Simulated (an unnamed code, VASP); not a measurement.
## One calculation of Ga8Sb3P5, two programs

INCAR

```
SYSTEM = Ga8Sb3P5
PREC     = Accurate       ! precision mode
ENCUT    = 500            ! plane-wave cutoff, eV
EDIFF    = 1E-6           ! SCF threshold, eV
ISMEAR   = 0              ! smearing method
SIGMA    = 0.1            ! smearing width, eV
LREAL    = .FALSE.        ! projectors in reciprocal space
LASPH    = .TRUE.         ! aspherical terms in the spheres
NELM     = 120            ! most SCF steps
ALGO     = Normal         ! electronic algorithm
ISIF     = 2              ! what is computed and relaxed
LWAVE    = .FALSE.        ! write WAVECAR
LCHARG   = .FALSE.        ! write CHGCAR
GGA      = PS             ! functional
NBANDS   = 86             ! bands
GGA_COMPAT= .FALSE.
```

Contents of KPOINTS:

```
Automatic mesh
0
G
  4 4 4
  0 0 0
```

File POSCAR:

```
Ga8Sb3P5
1.0
    0.0000000000      5.7008125000      5.7008125000
    5.7008125000      0.0000000000      5.7008125000
    5.7008125000      5.7008125000      0.0000000000
Ga Sb P
8 3 5
Direct
    0.0000000000      0.0000000000      0.0000000000
    0.0000000000      0.0000000000      0.5000000000
    0.0000000000      0.5000000000      0.0000000000
    0.0000000000      0.5000000000      0.5000000000
    0.5000000000      0.0000000000      0.0000000000
    0.5000000000      0.0000000000      0.5000000000
    0.5000000000      0.5000000000      0.0000000000
    0.5000000000      0.5000000000      0.5000000000
    0.1250000000      0.1250000000      0.1250000000
    0.1250000000      0.1250000000      0.6250000000
    0.1250000000      0.6250000000      0.1250000000
    0.1250000000      0.6250000000      0.6250000000
    0.6250000000      0.1250000000      0.1250000000
    0.6250000000      0.1250000000      0.6250000000
    0.6250000000      0.6250000000      0.1250000000
    0.6250000000      0.6250000000      0.6250000000
```

Input for the unnamed code:

```yaml
crystal:
  lattice:
    - [0.0, 5.7008125, 5.7008125]
    - [5.7008125, 0.0, 5.7008125]
    - [5.7008125, 5.7008125, 0.0]
  atoms:
    - { symbol: Ga, position: [0.0, 0.0, 0.0] }
    - { symbol: Ga, position: [0.0, 0.0, 0.5] }
    - { symbol: Ga, position: [0.0, 0.5, 0.0] }
    - { symbol: Ga, position: [0.0, 0.5, 0.5] }
    - { symbol: Ga, position: [0.5, 0.0, 0.0] }
    - { symbol: Ga, position: [0.5, 0.0, 0.5] }
    - { symbol: Ga, position: [0.5, 0.5, 0.0] }
    - { symbol: Ga, position: [0.5, 0.5, 0.5] }
    - { symbol: Sb, position: [0.125, 0.125, 0.125] }
    - { symbol: Sb, position: [0.125, 0.125, 0.625] }
    - { symbol: Sb, position: [0.125, 0.625, 0.125] }
    - { symbol: P, position: [0.125, 0.625, 0.625] }
    - { symbol: P, position: [0.625, 0.125, 0.125] }
    - { symbol: P, position: [0.625, 0.125, 0.625] }
    - { symbol: P, position: [0.625, 0.625, 0.125] }
    - { symbol: P, position: [0.625, 0.625, 0.625] }
basis:
  ecutwfc: 420
kpoints:
  mp_grid: { grid: [4, 4, 4] }
hamiltonian:
  xc: pbesol
scf:
  occupations: { method: gaussian, width: 0.1 }
output:
  forces: true
  stress: true
  eigenvalues: true
```

Alike in both runs: task single point; functional PBEsol; k mesh 4 × 4 × 4; occupations gaussian, width 0.1 eV; no spin polarisation.

```csv
,VASP,unnamed code
version,VASP 6.6.1,unnamed code
potentials or method,"VASP PAW PBE potentials, release 64 (Ga_d, Sb, P)","scalar-relativistic, plane waves, PAW"
plane-wave cutoff (eV),500,420
valence electrons in the cell,144,174
```

```tsv
	VASP	unnamed code	unnamed code less VASP
gap on the k mesh at the Fermi level (eV)	0.51	0.51	+0.003
least direct gap on the mesh (eV)	0.51	0.51	+0.003
pressure (GPa)	1.1	1.0	-0.05
traceless stress, the component that is largest in VASP (GPa)	0.08	0.08	0.000
rms of the force components (eV/Å)	0.781	0.773	-0.0086
```

VASP's potentials were made for PBE, not for PBEsol. Atom by atom the forces differ by 0.009 eV/Å (rms over components). VASP's potentials hold 144 valence electrons a cell and the unnamed code's 174, so a difference there can come from the potentials and not from the codes.

Neither program's run includes spin-orbit coupling.

How long it took:

|  | unnamed code | VASP |
| --- | --- | --- |
| wall time | 5.5 s | not given |
| run on | 4 threads | 1 core |
| processor | Intel Xeon 6975P-C (Granite Rapids) | virtual AMD Turin |
| launch command | `dft run input.yaml --threads 4 --pin off --max-ram 10240MiB --backend cpu --events-out ev --progress --plain --runs-dir out` | `mpirun -np 1 vasp_std > vasp.out` |

Each run was timed once on a shared host, so it is rough. A time includes anything else that the run computed. The unnamed code was a development build.
